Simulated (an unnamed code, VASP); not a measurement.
**One calculation of Yb, two programs**

File INCAR:

```
SYSTEM = Yb
ALGO     = Normal         ! electronic algorithm
EDIFF    = 1E-8           ! SCF threshold, eV
ENCUT    = 520            ! plane-wave cutoff, eV
GGA      = PS             ! functional
ISIF     = 2              ! what is computed and relaxed
ISMEAR   = -1             ! smearing method
LASPH    = .True.         ! aspherical terms in the spheres
LCHARG   = .False.        ! write CHGCAR
LEFG     = .True.       
LREAL    = .False.        ! projectors in reciprocal space
LWAVE    = .False.        ! write WAVECAR
NBANDS   = 18             ! bands
NELM     = 80             ! most SCF steps
PREC     = Accurate       ! precision mode
SIGMA    = 0.03           ! smearing width, eV
```

KPOINTS

```
k-points
0
Gamma
  12 12 12
  0 0 0
```

POSCAR

```
Yb
1.0
    0.0000000000      2.8063637500      2.7246250000
    2.8063637500      0.0000000000      2.7246250000
    2.8063637500      2.8063637500      0.0000000000
Yb
1
Direct
    0.0000000000      0.0000000000      0.0000000000
```

Input for the unnamed code:

```yaml
crystal:
  lattice:
    - [0.0, 2.80636375, 2.724625]
    - [2.80636375, 0.0, 2.724625]
    - [2.80636375, 2.80636375, 0.0]
  atoms:
    - { symbol: Yb, position: [0.0, 0.0, 0.0] }
kpoints:
  mp_grid: { grid: [12, 12, 12] }
scf:
  occupations: { method: fermi_dirac, width: 0.03 }
hamiltonian:
  xc: pbesol
  pseudopotentials: { kind: all_electron, datasets: crystal }
output:
  forces: true
  stress: true
  eigenvalues: true
  efg: { contact_densities: true }
```

Change from the starting cell: x and y stretched by +3 %, z held, crystal datasets.

Alike in both runs: task electric field gradients; functional PBEsol; k mesh 12 × 12 × 12; occupations fermi-dirac, width 0.03 eV; no spin polarisation.

|  | VASP | unnamed code |
| --- | --- | --- |
| version | VASP 6.6.1 | unnamed code |
| potentials or method | VASP PAW PBE potentials, release 64 (Yb), cutoff 520 eV | all-electron PAW with datasets made for the crystal, scalar-relativistic |

The unnamed code gave:

| Item | Value |
| --- | --- |
| pressure (GPa) | -3.6 |
| traceless stress, the component that is largest in VASP (GPa) | 0.13 |
| size of Vzz on the site where it differs most (V/Å²) | 2.4 |

Question: What did VASP give for the same quantities?

Answer: Pressure (GPa): -3.9; traceless stress, the component that is largest in VASP (GPa): 0.13; size of Vzz on the site where it differs most (V/Å²): 2.1.

VASP's potentials were made for PBE, not for PBEsol. The unnamed code ran all-electron here, and VASP with PAW potentials.

Spin-orbit coupling is off throughout.
